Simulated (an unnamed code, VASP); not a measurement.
# One calculation of Bi, two programs

```
CELL_PARAMETERS angstrom
0.00000 3.72125 3.72125
3.72125 0.00000 3.72125
3.72125 3.72125 0.00000
ATOMIC_POSITIONS crystal
Bi 0.12500 0.12500 0.12500
Bi 0.87500 0.87500 0.87500
```

Alike in both runs: functional BLYP; k mesh 8 × 8 × 8; occupations fermi-dirac, width 0.1 eV; no spin polarisation.

The unnamed code relaxed the structure, and its values are those at the end. VASP's run is a single point on that final structure, the one shown.

```csv
,VASP,unnamed code
version,VASP 6.6.1,unnamed code
potentials or method,"VASP PAW PBE potentials, release 64 (Bi_d)","plane waves (420 eV) with PAW, scalar-relativistic"
plane-wave cutoff (eV),500,420
valence electrons in the cell,30,30
```

```tsv
	VASP	unnamed code	unnamed code less VASP
pressure (GPa)	0.1	0.0	-0.05
```

VASP's potentials were made for PBE, not for BLYP. With one functional, cell and mesh, what is left measures potentials, basis and numerics.

Neither program's run includes spin-orbit coupling.

Cost of the runs:

- unnamed code: 7.2 s of wall time on 2 threads of an Arm Neoverse V1, started by `dft run input.yaml --threads 2 --pin off --max-ram 5120MiB --backend cpu --events-out ev --progress --plain --runs-dir out`.

Each time is that of a single run on a shared host, so it is rough. The unnamed code's time covers its whole relaxation, of 5 steps. The unnamed code was a development build.
